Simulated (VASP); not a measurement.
# MnO (zincblende type) (F-43m) in VASP: notebook

Aim: see how the results for MnO (zincblende type) move with the level of theory and the settings. Levels: LDA, PBEsol. Tasks: single point.

All numbers are computed with VASP 6.6.1; they aren't measurements. Logs are shortened: lines on timing, memory, paths and dates and some standing lists are left out, and cuts for length are marked.

### 1 The cell of the first run

Symmetry: F-43m, No. 216, cubic system. The conventional cell has a = 4.800 Å, b = 4.800 Å, c = 4.800 Å, α = 90.00°, β = 90.00°, γ = 90.00°. Mn (site symmetry -43m) has 4 O at 2.08 Å within 2.8 Å. Within 2.8 Å of O (site symmetry -43m) lie 4 Mn at 2.08 Å.

### 2 Single point, LDA, collinear spin, ferromagnetic start

File INCAR:

```
SYSTEM = MnO
PREC = Accurate
ENCUT = 520
EDIFF = 1E-7
ISMEAR = -1
SIGMA = 0.05
LREAL = .False.
LASPH = .True.
NELM = 150
ALGO = Normal
ISIF = 2
LWAVE = .False.
LCHARG = .False.
ISPIN = 2
MAGMOM = 4 0
LORBIT = 11
LMAXMIX = 4
GGA = CA
NBANDS = 20
```

File KPOINTS:

```
Automatic mesh
0
Gamma
  14 14 14
  0 0 0
```

File POSCAR:

```
MnO
1.0
    0.0000000000      2.4001540386      2.4001540386
    2.4001540386      0.0000000000      2.4001540386
    2.4001540386      2.4001540386      0.0000000000
Mn O
1 1
Direct
    0.0000000000      0.0000000000      0.0000000000
    0.2500000000      0.2500000000      0.2500000000
```

Potentials or basis: VASP PAW LDA potentials, release 64 (Mn_pv, O).

Run with:

```console
cat potpaw_LDA.64/Mn_pv/POTCAR potpaw_LDA.64/O/POTCAR > POTCAR
mpirun -np 1 vasp_std > vasp.out
```

OUTCAR:

```text
SYSTEM = MnO
   PREC = Accurate
   ENCUT = 520
   EDIFF = 1E-7
   ISMEAR = -1
   LREAL = .False.
   LASPH = .True.
   NELM = 150
   ISIF = 2
   ISPIN = 2
   LORBIT = 11
   GGA = CA

 ion  position               nearest neighbor table
   1  0.000  0.000  0.000-   2 2.08   2 2.08   2 2.08   2 2.08
   2  0.250  0.250  0.250-   1 2.08   1 2.08   1 2.08   1 2.08

  LATTYP: Found a face centered cubic cell.
 ALAT       =     4.8003080772

  Lattice vectors:

 A1 = (   0.0000000000,   2.4001540386,   2.4001540386)
 A2 = (   2.4001540386,   0.0000000000,   2.4001540386)
 A3 = (   2.4001540386,   2.4001540386,   0.0000000000)

Analysis of symmetry for initial positions (statically):
=====================================================================
 Subroutine PRICEL returns:
 Original cell was already a primitive cell.

 Routine SETGRP: Setting up the symmetry group for a
 face centered cubic supercell.

 Subroutine GETGRP returns: Found 24 space group operations
 (whereof 24 operations were pure point group operations)
 out of a pool of 48 trial point group operations.

The static configuration has the point symmetry T_d .

Analysis of symmetry for dynamics (positions and initial velocities):
=====================================================================
 Subroutine PRICEL returns:
 Original cell was already a primitive cell.

 Routine SETGRP: Setting up the symmetry group for a
 face centered cubic supercell.

 Subroutine GETGRP returns: Found 24 space group operations
 (whereof 24 operations were pure point group operations)
 out of a pool of 48 trial point group operations.

The dynamic configuration has the point symmetry T_d .

Analysis of structural, dynamic, and magnetic symmetry:
=====================================================================
 Subroutine PRICEL returns:
 Original cell was already a primitive cell.

 Routine SETGRP: Setting up the symmetry group for a
 face centered cubic supercell.

 Subroutine GETGRP returns: Found 24 space group operations
 (whereof 24 operations were pure point group operations)
 out of a pool of 48 trial point group operations.

The overall configuration has the point symmetry T_d .

 Subroutine INISYM returns: Found 24 space group operations
 (whereof 24 operations are pure point group operations),
 and found     1 'primitive' translations

----------------------------------------------------------------------------------------

                                     Primitive cell

  volume of cell :      27.6533

  direct lattice vectors                    reciprocal lattice vectors
     0.000000000  2.400154039  2.400154039    -0.208319963  0.208319963  0.208319963
     2.400154039  0.000000000  2.400154039     0.208319963 -0.208319963  0.208319963
     2.400154039  2.400154039  0.000000000     0.208319963  0.208319963 -0.208319963

  length of vectors
     3.394330393  3.394330393  3.394330393     0.360820760  0.360820760  0.360820760

  position of ions in fractional coordinates (direct lattice)
     0.000000000  0.000000000  0.000000000
     0.250000000  0.250000000  0.250000000

  ion indices of the primitive-cell ions
   primitive index   ion index
                 1           1
                 2           2

----------------------------------------------------------------------------------------

 KPOINTS: Automatic mesh

Automatic generation of k-mesh.
 Grid dimensions read from file:
 generate k-points for:   14   14   14

 Generating k-lattice:

  Cartesian coordinates                     Fractional coordinates (reciprocal lattice)
    -0.014879997  0.014879997  0.014879997     0.071428571  0.000000000  0.000000000
     0.014879997 -0.014879997  0.014879997     0.000000000  0.071428571  0.000000000
     0.014879997  0.014879997 -0.014879997     0.000000000  0.000000000  0.071428571

  Length of vectors
     0.025772911  0.025772911  0.025772911

  Shift w.r.t. Gamma in fractional coordinates (k-lattice)
     0.000000000  0.000000000  0.000000000

 Subroutine IBZKPT returns following result:
 ===========================================

 Found    104 irreducible k-points:

 Following reciprocal coordinates:
            Coordinates               Weight
  0.000000  0.000000  0.000000      1.000000
  0.071429  0.000000  0.000000      8.000000
  0.142857  0.000000  0.000000      8.000000
  0.214286  0.000000  0.000000      8.000000
  0.285714  0.000000  0.000000      8.000000
  0.357143  0.000000  0.000000      8.000000
[... 16 lines left out ...]
  0.214286  0.142857  0.000000     24.000000
  0.285714  0.142857  0.000000     24.000000
 [... further k-points ...]
   k-points           NKPTS =    104   k-points in BZ     NKDIM =    104   number of bands    NBANDS=     20
   number of dos      NEDOS =    301   number of ions     NIONS =      2
   total plane-waves  NPLWV =  21952
   dimension x,y,z NGX =    28 NGY =   28 NGZ =   28
   dimension x,y,z NGXF=    56 NGYF=   56 NGZF=   56
   ions per type =               1   1
   NGX,Y,Z   is equivalent  to a cutoff of  13.71, 13.71, 13.71 a.u.
   NGXF,Y,Z  is equivalent  to a cutoff of  27.43, 27.43, 27.43 a.u.
 SYSTEM =  MnO
   PREC   = accura    normal or accurate (medium, high low for compatibility)
   ISTART =      0    job   : 0-new  1-cont  2-samecut
   ICHARG =      2    charge: 1-file 2-atom 10-const
   ISPIN  =      2    spin polarized calculation?
   LNONCOLLINEAR =      F non collinear calculations
   LSORBIT =      F    spin-orbit coupling
   LASPH  =      T    aspherical Exc in radial PAW
   ENCUT  =  520.0 eV  38.22 Ry    6.18 a.u.   6.31  6.31  6.31*2*pi/ulx,y,z
   NELM   =    150;   NELMIN=  2; NELMDL= -5     # of ELM steps
   EDIFF  = 0.1E-06   stopping-criterion for ELM
   LREAL  =      F    real-space projection
   EDIFFG = 0.1E-05   stopping-criterion for IOM
   NSW    =      0    number of steps for IOM
   IBRION =     -1    ionic relax: 0-MD 1-quasi-New 2-CG
   NFREE  =      0    steps in history (QN), initial steepest desc. (CG)
   ISIF   =      2    stress and relaxation
   ISYM   =      2    0-nonsym 1-usesym 2-fastsym
   POTIM  = 0.5000    time-step for ionic-motion
   TEBEG  =    0.0;   TEEND  =   0.0 temperature during run
   PSTRESS=    0.0 pullay stress
   NELECT =      19.0000    total number of electrons
   NUPDOWN=      -1.0000    fix difference up-down
   EMIN   =  10.00;   EMAX   =-10.00  energy-range for DOS
   EFERMI =   0.00;   METHOD = LEGACY
   ISMEAR =    -1;   SIGMA  =   0.05  broadening in eV -4-tet -1-fermi 0-gaus
   EFERMI_NEDOS =   21; number of points for ismear=-14 and -15
   IALGO  =     38    algorithm
   IMIX   =      4    mixing-type and parameters
     AMIX     =   0.40;   BMIX     =  1.00
     AMIX_MAG =   1.60;   BMIX_MAG =  1.00
  volume/ion in A,a.u.               =      13.83        93.31
  Fermi-wavevector in a.u.,A,eV,Ry     =   1.444587  2.729873 28.393052  2.086830
  Thomas-Fermi vector in A             =   2.562865
   LORBIT       =     11    0 simple, 1 ext, 2 COOP (PROOUT), +10 PAW based schemes
   GGA     = CA    functional components
   LHFCALC =     F    Hartree Fock is set to
   AEXX    =    0.0000 exact exchange contribution
   IVDW    =     0    specifies the selected vdW correction
   LEPSILON=     F    determine dielectric tensor
   LRPA    =     F    only Hartree local field effects (RPA)
 spin polarized calculation
  energy-cutoff  :      520.00
  volume of cell :       27.65
 maximum number of plane-waves:       758
 NGX is ok and might be reduce to    28

 number of electron      19.0000006 magnetization       4.8154655

 Free energy of the ion-electron system (eV)
  ---------------------------------------------------
  ext. energy  EPLUGINS =         0.00000000
  ---------------------------------------------------
  free energy    TOTEN  =       -17.39391182 eV

  energy without entropy =      -17.38345577  energy(sigma->0) =      -17.38868379

 E-fermi :   4.8213     XC(G=0): -10.9318

 val. band max:        4.8135006527   @ k =  -0.4286   0.3571   0.0000
 cond. band min:       4.8257894672   @ k =  -0.2857   0.4286   0.1429
 fundamental gap:      0.0122888145
 Fermi energy:         4.8213342315

 spin component 1

 k-point     1 :       0.0000    0.0000    0.0000
  band No.  band energies     occupation
      1     -44.9301      1.00000
      2     -44.9301      1.00000
      3     -44.9301      1.00000
      4     -14.4094      1.00000
      5      -1.0175      1.00000
      6      -1.0175      1.00000
[... 12 lines left out ...]
     19      21.9727      0.00000
     20      21.9727      0.00000

 k-point     2 :       0.0714    0.0000    0.0000
  band No.  band energies     occupation
      1     -44.9315      1.00000
      2     -44.9303      1.00000
      3     -44.9303      1.00000
      4     -14.3870      1.00000
      5      -1.1025      1.00000
      6      -0.9999      1.00000
[... 12 lines left out ...]
     19      21.7006      0.00000
     20      23.3057      0.00000

 k-point     3 :       0.1429    0.0000    0.0000
  band No.  band energies     occupation
      1     -44.9355      1.00000
      2     -44.9309      1.00000
      3     -44.9309      1.00000
      4     -14.3237      1.00000
      5      -1.3033      1.00000
      6      -0.9515      1.00000
[... 12 lines left out ...]
     19      21.2851      0.00000
     20      24.9570      0.00000

 k-point     4 :       0.2143    0.0000    0.0000
  band No.  band energies     occupation
      1     -44.9413      1.00000
      2     -44.9318      1.00000
      3     -44.9318      1.00000
      4     -14.2318      1.00000
      5      -1.5198      1.00000
      6      -0.8853      1.00000
[... 429 lines left out ...]
 k-point    23 :       0.2143    0.1429    0.0000
  band No.  band energies     occupation
      1     -44.9393      1.00000
      2     -44.9331      1.00000
      3     -44.9329      1.00000
      4     -14.2274      1.00000
      5      -1.5558      1.00000
      6      -0.8579      1.00000
[... 12 lines left out ...]
     19      23.6991      0.00000
     20      25.4344      0.00000

 k-point    24 :       0.2857    0.1429    0.0000
  band No.  band energies     occupation
      1     -44.9445      1.00000
      2     -44.9342      1.00000
      3     -44.9340      1.00000
      4     -14.1385      1.00000
      5      -1.6813      1.00000
      6      -0.8133      1.00000
[... 12 lines left out ...]
     19      23.5427      0.00000
     20      26.1733      0.00000

 [... further k-points ...]

 spin component 2

 k-point     1 :       0.0000    0.0000    0.0000
  band No.  band energies     occupation
      1     -40.7101      1.00000
      2     -40.7101      1.00000
      3     -40.7101      1.00000
      4     -13.9531      1.00000
      5       0.1952      1.00000
      6       0.1952      1.00000
[... 12 lines left out ...]
     19      23.2361      0.00000
     20      23.2361      0.00000

 k-point     2 :       0.0714    0.0000    0.0000
  band No.  band energies     occupation
      1     -40.7120      1.00000
      2     -40.7104      1.00000
      3     -40.7104      1.00000
      4     -13.9310      1.00000
      5       0.0756      1.00000
      6       0.2063      1.00000
[... 12 lines left out ...]
     19      22.9772      0.00000
     20      24.2571      0.00000

 k-point     3 :       0.1429    0.0000    0.0000
  band No.  band energies     occupation
      1     -40.7173      1.00000
      2     -40.7112      1.00000
      3     -40.7112      1.00000
      4     -13.8684      1.00000
      5      -0.2073      1.00000
      6       0.2365      1.00000
[... 12 lines left out ...]
     19      22.5663      0.00000
     20      25.9091      0.00000

 k-point     4 :       0.2143    0.0000    0.0000
  band No.  band energies     occupation
      1     -40.7250      1.00000
      2     -40.7123      1.00000
      3     -40.7123      1.00000
      4     -13.7776      1.00000
      5      -0.5245      1.00000
      6       0.2776      1.00000
[... 429 lines left out ...]
 k-point    23 :       0.2143    0.1429    0.0000
  band No.  band energies     occupation
      1     -40.7224      1.00000
      2     -40.7141      1.00000
      3     -40.7138      1.00000
      4     -13.7732      1.00000
      5      -0.5016      1.00000
      6       0.2655      1.00000
[... 12 lines left out ...]
     19      24.9239      0.00000
     20      26.5079      0.00000

 k-point    24 :       0.2857    0.1429    0.0000
  band No.  band energies     occupation
      1     -40.7294      1.00000
      2     -40.7154      1.00000
      3     -40.7152      1.00000
      4     -13.6853      1.00000
      5      -0.7088      1.00000
      6       0.2781      1.00000
[... 12 lines left out ...]
     19      24.7435      0.00000
     20      27.2830      0.00000

 [... further k-points ...]

------------------------ aborting loop because EDIFF is reached ----------------------------------------

  FORCE on cell =-STRESS in cart. coord.  units (eV):
  Direction    XX          YY          ZZ          XY          YZ          ZX
  --------------------------------------------------------------------------------------
  -------------------------------------------------------------------------------------
  Total       -2.0130809     -2.0130809     -2.0130809      0.0000000     -0.0000000     -0.0000000
  in kB     -116.6338119   -116.6338119   -116.6338119      0.0000000     -0.0000000     -0.0000000
  external PRESSURE =    -116.6338119 kB  Pullay stress =       0.0000000 kB

 VOLUME and BASIS-vectors are now :
 -----------------------------------------------------------------------------
  energy-cutoff  :      520.00
  volume of cell :       27.65
      direct lattice vectors                 reciprocal lattice vectors
     0.000000000  2.400154039  2.400154039    -0.208319963  0.208319963  0.208319963
     2.400154039  0.000000000  2.400154039     0.208319963 -0.208319963  0.208319963
     2.400154039  2.400154039  0.000000000     0.208319963  0.208319963 -0.208319963

 POSITION                                       TOTAL-FORCE (eV/Angst)
 -----------------------------------------------------------------------------------
      0.00000      0.00000      0.00000        -0.000000     -0.000000     -0.000000
      1.20008      1.20008      1.20008         0.000000      0.000000      0.000000
 -----------------------------------------------------------------------------------
    total drift:                                0.000000      0.000000      0.000000

  FREE ENERGIE OF THE ION-ELECTRON SYSTEM (eV)
  ---------------------------------------------------
  free  energy   TOTEN  =       -17.3939118164 eV

  energy  without entropy=      -17.3834557668  energy(sigma->0) =      -17.38868379

 total charge

# of ion       s       p       d       tot
------------------------------------------
    1        0.235   6.212   4.946  11.393
    2        1.544   3.402   0.000   4.946
--------------------------------------------------
tot          1.778   9.614   4.946  16.339

 magnetization (x)

# of ion       s       p       d       tot
------------------------------------------
    1        0.030   0.049   4.189   4.268
    2        0.018   0.170   0.000   0.188
--------------------------------------------------
tot          0.048   0.219   4.189   4.456
```

Wall time 2.3 min (1 thread of Intel Xeon Platinum 8375C at 2.90GHz (Ice Lake), shared host); peak memory 0.21 GiB.

What came out:

```yaml
Free_energy: -17.3939 eV
Pressure: -11.7 GPa
Net_moment: 4.82 μB per cell
Site_moments: Mn +4.27; O +0.19 μB
Valence_electrons_inside_the_program's_atomic_spheres: Mn 11.39; O 4.95
```

Caveat: the cell stands under tension; a cell with one magnetic atom can't hold antiferromagnetic order, which such compounds often take; semilocal functionals often make such compounds metallic where correlation or magnetic order opens a gap, which also shifts bond lengths. With open d or f shells a metallic result of LDA can be an artefact of self-interaction; +U or a hybrid may open a gap.

### 3 Single point, PBEsol, collinear spin, ferromagnetic start

File INCAR:

```
ALGO = Normal
EDIFF = 1E-7
ENCUT = 520
GGA = PS
ISIF = 2
ISMEAR = -1
ISPIN = 2
LASPH = True
LCHARG = False
LMAXMIX = 4
LORBIT = 11
LREAL = False
LWAVE = False
MAGMOM = 4 0
NBANDS = 20
NELM = 150
PREC = Accurate
SIGMA = 0.05
```

File KPOINTS:

```
k-points
0
Gamma
  14 14 14
```

POSCAR is that of step 2.

Potentials or basis: VASP PAW PBE potentials, release 64 (Mn_pv, O).

Run with:

```console
cat potpaw_PBE.64/Mn_pv/POTCAR potpaw_PBE.64/O/POTCAR > POTCAR
mpirun -np 1 vasp_std > vasp.out
```

OUTCAR:

```text
EDIFF = 1E-7
   ENCUT = 520
   GGA = PS
   ISIF = 2
   ISMEAR = -1
   ISPIN = 2
   LASPH = True
   LORBIT = 11
   LREAL = False
   NELM = 150
   PREC = Accurate

 ion  position               nearest neighbor table
   1  0.000  0.000  0.000-   2 2.08   2 2.08   2 2.08   2 2.08
   2  0.250  0.250  0.250-   1 2.08   1 2.08   1 2.08   1 2.08

  LATTYP: Found a face centered cubic cell.
 ALAT       =     4.8003080772

  Lattice vectors:

 A1 = (   0.0000000000,   2.4001540386,   2.4001540386)
[... 1317 lines left out ...]
  in kB      -45.1112936    -45.1112936    -45.1112936      0.0000000      0.0000000      0.0000000
  external PRESSURE =     -45.1112936 kB  Pullay stress =       0.0000000 kB

 VOLUME and BASIS-vectors are now :
 -----------------------------------------------------------------------------
  energy-cutoff  :      520.00
  volume of cell :       27.65
      direct lattice vectors                 reciprocal lattice vectors
     0.000000000  2.400154039  2.400154039    -0.208319963  0.208319963  0.208319963
     2.400154039  0.000000000  2.400154039     0.208319963 -0.208319963  0.208319963
     2.400154039  2.400154039  0.000000000     0.208319963  0.208319963 -0.208319963

 POSITION                                       TOTAL-FORCE (eV/Angst)
 -----------------------------------------------------------------------------------
      0.00000      0.00000      0.00000         0.000000      0.000000      0.000000
      1.20008      1.20008      1.20008        -0.000000     -0.000000     -0.000000
 -----------------------------------------------------------------------------------
    total drift:                                0.000000      0.000000      0.000000

  FREE ENERGIE OF THE ION-ELECTRON SYSTEM (eV)
  ---------------------------------------------------
  free  energy   TOTEN  =       -17.1186725111 eV

  energy  without entropy=      -17.1160136537  energy(sigma->0) =      -17.11734308

 total charge

# of ion       s       p       d       tot
------------------------------------------
    1        0.235   6.215   4.929  11.379
    2        1.550   3.420   0.000   4.969
--------------------------------------------------
tot          1.784   9.635   4.929  16.348

 magnetization (x)

# of ion       s       p       d       tot
------------------------------------------
    1        0.036   0.058   4.318   4.412
    2        0.019   0.167   0.000   0.186
--------------------------------------------------
tot          0.055   0.226   4.318   4.598
```

Wall time 2.5 min (1 thread of Intel Xeon Platinum 8375C at 2.90GHz (Ice Lake), shared host); peak memory 0.23 GiB.

What came out:

* Free energy: -17.1187 eV
* Pressure: -4.5 GPa
* Band gap on the k mesh: zero (filled and empty bands overlap)
* Net moment: 4.99 μB per cell
* Site moments: Mn +4.41; O +0.19 μB
* Valence electrons inside the program's atomic spheres: Mn 11.38; O 4.97

Caveat: the cell stands under tension; the PAW data sets were made with another functional, which shifts forces and pressure a little; a cell with one magnetic atom can't hold antiferromagnetic order, which such compounds often take; semilocal functionals often make such compounds metallic where correlation or magnetic order opens a gap, which also shifts bond lengths.

The gap in the log of VASP goes by the Fermi energy; the results here count the filled bands.